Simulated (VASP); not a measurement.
# GaN (P6_3mc) in VASP: single point with r2SCAN

Aim: the single point of GaN with r2SCAN.

All numbers are computed with VASP 6.6.1; they aren't measurements. Logs are shortened: lines on timing, memory, paths and dates and some standing lists are left out, and cuts for length are marked.

## 1. The cell of the first run

The structure is hexagonal, space group P6_3mc (No. 186). The conventional cell has a = 3.180 Å, b = 3.180 Å, c = 5.166 Å, α = 90.00°, β = 90.00°, γ = 120.00°. Ga (site symmetry 3m) has 4 N at 1.94 to 1.95 Å within 2.6 Å. Within 2.6 Å of N (site symmetry 3m) lie 4 Ga at 1.94 to 1.95 Å.

## 2. Single point, r2SCAN

Input file POSCAR:

```
GaN
1.0
    3.1800000000      0.0000000000      0.0000000000
   -1.5900000000      2.7539610000      0.0000000000
    0.0000000000      0.0000000000      5.1660000000
Ga N
2 2
Direct
    0.3333333333      0.6666666667      0.0000000000
    0.6666666667      0.3333333333      0.5000000000
    0.3333333333      0.6666666667      0.3750000000
    0.6666666667      0.3333333333      0.8750000000
```

Input file INCAR.step1:

```
SYSTEM = GaN
ALGO = Normal ; EDIFF = 1E-5
ENCUT = 660 ; GGA = PE
GGA_COMPAT = .FALSE. ; ISMEAR = 0
LASPH = .TRUE. ; LCHARG = .FALSE.
LREAL = .FALSE. ; LWAVE = .TRUE.
NBANDS = 26 ; NELM = 120
PREC = Accurate ; SIGMA = 0.01
```

Input file INCAR.step2:

```
SYSTEM = GaN
ALGO = Normal ; EDIFF = 1E-6
ENCUT = 660 ; GGA_COMPAT = .FALSE.
ISIF = 2 ; ISMEAR = 0
ISTART = 1 ; LASPH = .TRUE.
LCHARG = .FALSE. ; LMIXTAU = .TRUE.
LREAL = .FALSE. ; LWAVE = .FALSE.
METAGGA = R2SCAN ; NBANDS = 26
NELM = 120 ; PREC = Accurate
SIGMA = 0.01
```

Input file KPOINTS:

```
k-points
0
G
  6 6 4
  0 0 0
```

Potentials or basis: VASP PAW PBE potentials, release 64 (Ga_d, N).

Run with:

```bash
cat potpaw_PBE.64/Ga_d/POTCAR potpaw_PBE.64/N/POTCAR > POTCAR
cp INCAR.step1 INCAR
mpirun -np 1 vasp_std > vasp.out
cp INCAR.step2 INCAR
mpirun -np 1 vasp_std > vasp.out
```

OUTCAR:

```text
SYSTEM = GaN
   EDIFF = 1E-6
   ENCUT = 660
   ISIF = 2
   ISMEAR = 0
   ISTART = 1
   LASPH = .TRUE.
   LREAL = .FALSE.
   METAGGA = R2SCAN
   NELM = 120
   PREC = Accurate

 ion  position               nearest neighbor table
   1  0.333  0.667  0.000-   3 1.94   4 1.95   4 1.95   4 1.95
   2  0.667  0.333  0.500-   4 1.94   3 1.95   3 1.95   3 1.95
   3  0.333  0.667  0.375-   1 1.94   2 1.95   2 1.95   2 1.95
   4  0.667  0.333  0.875-   2 1.94   1 1.95   1 1.95   1 1.95

  LATTYP: Found a hexagonal cell.
 ALAT       =     3.1800000000
 C/A-ratio  =     1.6245283019

  Lattice vectors:

 A1 = (   3.1800000000,   0.0000000000,   0.0000000000)
 A2 = (  -1.5900000000,   2.7539610000,   0.0000000000)
 A3 = (   0.0000000000,   0.0000000000,   5.1660000000)

Analysis of symmetry for initial positions (statically):
=====================================================================
 Subroutine PRICEL returns:
 Original cell was already a primitive cell.

 Routine SETGRP: Setting up the symmetry group for a
 hexagonal supercell.

 Subroutine GETGRP returns: Found 12 space group operations
 (whereof  6 operations were pure point group operations)
 out of a pool of 24 trial point group operations.

The static configuration has the point symmetry C_3v.
 The point group associated with its full space group is C_6v.

Analysis of symmetry for dynamics (positions and initial velocities):
=====================================================================
 Subroutine PRICEL returns:
 Original cell was already a primitive cell.

 Routine SETGRP: Setting up the symmetry group for a
 hexagonal supercell.

 Subroutine GETGRP returns: Found 12 space group operations
 (whereof  6 operations were pure point group operations)
 out of a pool of 24 trial point group operations.

The dynamic configuration has the point symmetry C_3v.
 The point group associated with its full space group is C_6v.

 Subroutine INISYM returns: Found 12 space group operations
 (whereof  6 operations are pure point group operations),
 and found     1 'primitive' translations

----------------------------------------------------------------------------------------

                                     Primitive cell

  volume of cell :      45.2417

  direct lattice vectors                    reciprocal lattice vectors
     3.180000000  0.000000000  0.000000000     0.314465409  0.181556674  0.000000000
[... 86 lines left out ...]
   EDIFF  = 0.1E-05   stopping-criterion for ELM
   LREAL  =      F    real-space projection
   EDIFFG = 0.1E-04   stopping-criterion for IOM
   NSW    =      0    number of steps for IOM
   IBRION =     -1    ionic relax: 0-MD 1-quasi-New 2-CG
   NFREE  =      0    steps in history (QN), initial steepest desc. (CG)
   ISIF   =      2    stress and relaxation
   ISYM   =      2    0-nonsym 1-usesym 2-fastsym
   POTIM  = 0.5000    time-step for ionic-motion
   TEBEG  =    0.0;   TEEND  =   0.0 temperature during run
   PSTRESS=    0.0 pullay stress
   NELECT =      36.0000    total number of electrons
   NUPDOWN=      -1.0000    fix difference up-down
   EMIN   =  10.00;   EMAX   =-10.00  energy-range for DOS
   EFERMI =   0.00;   METHOD = LEGACY
   ISMEAR =     0;   SIGMA  =   0.01  broadening in eV -4-tet -1-fermi 0-gaus
   EFERMI_NEDOS =   21; number of points for ismear=-14 and -15
   IALGO  =     38    algorithm
   IMIX   =      4    mixing-type and parameters
     AMIX     =   0.40;   BMIX     =  1.00
     AMIX_MAG =   1.60;   BMIX_MAG =  1.00
  volume/ion in A,a.u.               =      11.31        76.33
  Fermi-wavevector in a.u.,A,eV,Ry     =   1.517036  2.866782 31.312425  2.301398
  Thomas-Fermi vector in A             =   2.626345
   LORBIT       =      0    0 simple, 1 ext, 2 COOP (PROOUT), +10 PAW based schemes
   METAGGA = R2SCAN    functional components
   LHFCALC =     F    Hartree Fock is set to
   AEXX    =    0.0000 exact exchange contribution
   IVDW    =     0    specifies the selected vdW correction
   LEPSILON=     F    determine dielectric tensor
   LRPA    =     F    only Hartree local field effects (RPA)
 non-spin polarized calculation
 Gauss-broadening in eV      SIGMA  =   0.01
  energy-cutoff  :      660.00
  volume of cell :       45.24
 maximum number of plane-waves:      1762
 NGX is ok and might be reduce to    28

 number of electron      36.0000007 magnetization

 Free energy of the ion-electron system (eV)
  ---------------------------------------------------
  ext. energy  EPLUGINS =         0.00000000
  ---------------------------------------------------
  free energy    TOTEN  =       -43.81381930 eV

  energy without entropy =      -43.81381930  energy(sigma->0) =      -43.81381930

 E-fermi :   5.3077     XC(G=0): -12.6948

 val. band max:        5.1685599457   @ k =   0.0000   0.0000   0.0000
 cond. band min:       7.5436101835   @ k =   0.0000   0.0000   0.0000
 fundamental gap:      2.3750502378
 Fermi energy:         5.3076882743

 k-point     1 :       0.0000    0.0000    0.0000
  band No.  band energies     occupation
      1     -11.6981      2.00000
      2     -10.6682      2.00000
      3      -8.6785      2.00000
      4      -8.6559      2.00000
      5      -8.6559      2.00000
      6      -8.5846      2.00000
[... 598 lines left out ...]
     25      19.9626      0.00000
     26      19.9626      0.00000

------------------------ aborting loop because EDIFF is reached ----------------------------------------

  FORCE on cell =-STRESS in cart. coord.  units (eV):
  Direction    XX          YY          ZZ          XY          YZ          ZX
  --------------------------------------------------------------------------------------
  -------------------------------------------------------------------------------------
  Total        0.4136725      0.4136726      0.9969195      0.0000000      0.0000000      0.0000000
  in kB       14.6496727     14.6496750     35.3046074      0.0000000      0.0000000      0.0000000
  external PRESSURE =      21.5346517 kB  Pullay stress =       0.0000000 kB

 VOLUME and BASIS-vectors are now :
 -----------------------------------------------------------------------------
  energy-cutoff  :      660.00
  volume of cell :       45.24
      direct lattice vectors                 reciprocal lattice vectors
     3.180000000  0.000000000  0.000000000     0.314465409  0.181556674  0.000000000
    -1.590000000  2.753961000  0.000000000     0.000000000  0.363113348  0.000000000
     0.000000000  0.000000000  5.166000000     0.000000000  0.000000000  0.193573364

 POSITION                                       TOTAL-FORCE (eV/Angst)
 -----------------------------------------------------------------------------------
     -0.00000      1.83597      0.00000        -0.000000      0.000000     -0.140042
      1.59000      0.91799      2.58300         0.000000      0.000000     -0.140042
     -0.00000      1.83597      1.93725        -0.000000     -0.000000      0.140042
      1.59000      0.91799      4.52025        -0.000000     -0.000000      0.140042
 -----------------------------------------------------------------------------------
    total drift:                                0.000001      0.000001      0.014123

  FREE ENERGIE OF THE ION-ELECTRON SYSTEM (eV)
  ---------------------------------------------------
  free  energy   TOTEN  =       -43.8138193019 eV

  energy  without entropy=      -43.8138193019  energy(sigma->0) =      -43.81381930
```

OSZICAR.step1:

```text
N       E                     dE             d eps       ncg     rms          rms(c)
DAV:   1     0.307524009949E+03    0.30752E+03   -0.20191E+04  1228   0.296E+03
DAV:   2     0.131947673527E+02   -0.29433E+03   -0.27780E+03  1140   0.554E+02
DAV:   3    -0.268103821540E+02   -0.40005E+02   -0.39380E+02  1308   0.160E+02
DAV:   4    -0.283090018441E+02   -0.14986E+01   -0.14905E+01  1286   0.330E+01
DAV:   5    -0.283446066656E+02   -0.35605E-01   -0.35553E-01  1368   0.489E+00    0.110E+01
DAV:   6    -0.241952647763E+02    0.41493E+01   -0.98920E+00  1836   0.505E+01    0.298E+00
DAV:   7    -0.243062265471E+02   -0.11096E+00   -0.15478E+00  1140   0.101E+01    0.271E+00
DAV:   8    -0.243018971907E+02    0.43294E-02   -0.14424E-01  1700   0.550E+00    0.758E-01
DAV:   9    -0.242872996418E+02    0.14598E-01   -0.53168E-02  1754   0.399E+00    0.342E-01
DAV:  10    -0.242880266682E+02   -0.72703E-03   -0.37554E-03  1178   0.581E-01    0.821E-02
DAV:  11    -0.242878789756E+02    0.14769E-03   -0.10934E-03  1584   0.608E-01    0.418E-02
DAV:  12    -0.242878895932E+02   -0.10618E-04   -0.13097E-04  1182   0.836E-02    0.435E-02
DAV:  13    -0.242879012015E+02   -0.11608E-04   -0.10475E-05   810   0.357E-02    0.713E-02
DAV:  14    -0.242878876335E+02    0.13568E-04   -0.14206E-04  1138   0.138E-01    0.344E-02
DAV:  15    -0.242878865127E+02    0.11208E-05   -0.16638E-05   946   0.287E-02
   1 F= -.24287887E+02 E0= -.24287887E+02  d E =-.380229E-13
```

Run time: 4.5 min. Hardware: 1 thread of Intel Xeon 8481C, shared host; peak memory 0.21 GiB.

What came out:

```yaml
Free_energy: -43.8138 eV
Pressure: 2.2 GPa
Largest_force: 0.140 eV/Å
Band_gap_on_the_k_mesh: 2.38 eV
```

Forces in eV/Å, atoms in the order of the input:
```
Ga   0.000  0.000 -0.140
Ga   0.000  0.000 -0.140
N    0.000  0.000  0.140
N    0.000  0.000  0.140
```

Stress tensor (GPa, compression positive):
```
1.46 0.00 0.00
0.00 1.46 0.00
0.00 0.00 3.53
```

Caveat: the PAW data sets were made with another functional, which shifts forces and pressure a little. r2SCAN opens gaps a little over a GGA but as a rule still falls short of measured ones.
